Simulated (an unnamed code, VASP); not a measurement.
# In in VASP and in the unnamed code

Contents of INCAR:

```
SYSTEM = In
PREC     = Accurate       ! precision mode
ENCUT    = 600            ! plane-wave cutoff, eV
EDIFF    = 1E-7           ! SCF threshold, eV
ISMEAR   = -1             ! smearing method
SIGMA    = 0.05           ! smearing width, eV
LREAL    = .FALSE.        ! projectors in reciprocal space
LASPH    = .TRUE.         ! aspherical terms in the spheres
NELM     = 60             ! most SCF steps
ALGO     = Normal         ! electronic algorithm
ISIF     = 3              ! what is computed and relaxed
LWAVE    = .FALSE.        ! write WAVECAR
LCHARG   = .FALSE.        ! write CHGCAR
GGA      = RP             ! functional
IVDW     = 12             ! dispersion correction
IBRION   = 2              ! ionic algorithm
NSW      = 60             ! ionic steps
EDIFFG   = -0.01          ! ionic threshold
```

KPOINTS

```
Automatic mesh
0
G
  11 11 11
  0 0 0
```

File POSCAR:

```
In
1.0
   -1.6254700000      1.6254700000      2.4737000000
    1.6254700000     -1.6254700000      2.4737000000
    1.6254700000      1.6254700000     -2.4737000000
In
1
Direct
    0.0000000000      0.0000000000      0.0000000000
```

The input input.yaml:

```yaml
crystal:
  lattice:
    - [-1.62547, 1.62547, 2.4737]
    - [1.62547, -1.62547, 2.4737]
    - [1.62547, 1.62547, -2.4737]
  atoms:
    - { symbol: In, position: [0.0, 0.0, 0.0] }
hamiltonian:
  xc: rpbe
  pseudopotentials: { kind: paw }
  dispersion: d3bj
kpoints:
  mp_grid: { grid: [11, 11, 11] }
scf:
  occupations: { method: fermi_dirac, width: 0.05 }
output:
  forces: true
  stress: true
  eigenvalues: true
  write_density: true
  write_potential: true
  elf: true
  volumetric_format: npy
relax:
  f_tol: 0.01
  max_steps: 40
  cell: { stress_tol: 0.05 }
```

Alike in both runs: task relaxation of cell and atoms; functional RPBE; dispersion D3(BJ); k mesh 11 × 11 × 11; occupations fermi-dirac, width 0.05 eV; no spin polarisation.

|  | VASP | unnamed code |
| --- | --- | --- |
| version | VASP 6.6.1 | unnamed code |
| potentials or method | VASP PAW PBE potentials, release 64 (In_d) | unnamed-code PAW |
| plane-wave cutoff (eV) | 600 | 420 |
| valence electrons in the cell | 13 | 13 |

```csv
,VASP,unnamed code,unnamed code less VASP
"gap on the k mesh at the Fermi level, each at its own relaxed structure (eV)",none,none,-
relaxed volume (Å³/atom),20.12,20.10,-0.015
relaxed cell length with the largest relative difference (Å),3.024,3.023,-0.0008
```

VASP's potentials were made for PBE, not for RPBE. A gap of «none» marks a metal or a gap that the smearing closes.

Noted on VASP's run: the volume moved by over 15 %. Noted on the unnamed code's run: the volume moved by over 15 %; the plane-wave basis is chosen anew once the cell has moved, so the energies of steps on either side of that aren't comparable.

Run times:

- unnamed code: 26 s of wall time on 2 threads of an Arm Neoverse N1, started by `dft run input.yaml --threads 2 --pin off --max-ram 5632MiB --backend cpu --events-out ev --progress --plain --runs-dir out`.

Each time is that of a single run on a shared host, so it is rough. The unnamed code's time covers its whole relaxation, of 13 steps. The unnamed code was a development build. These times show the scale of the cost.
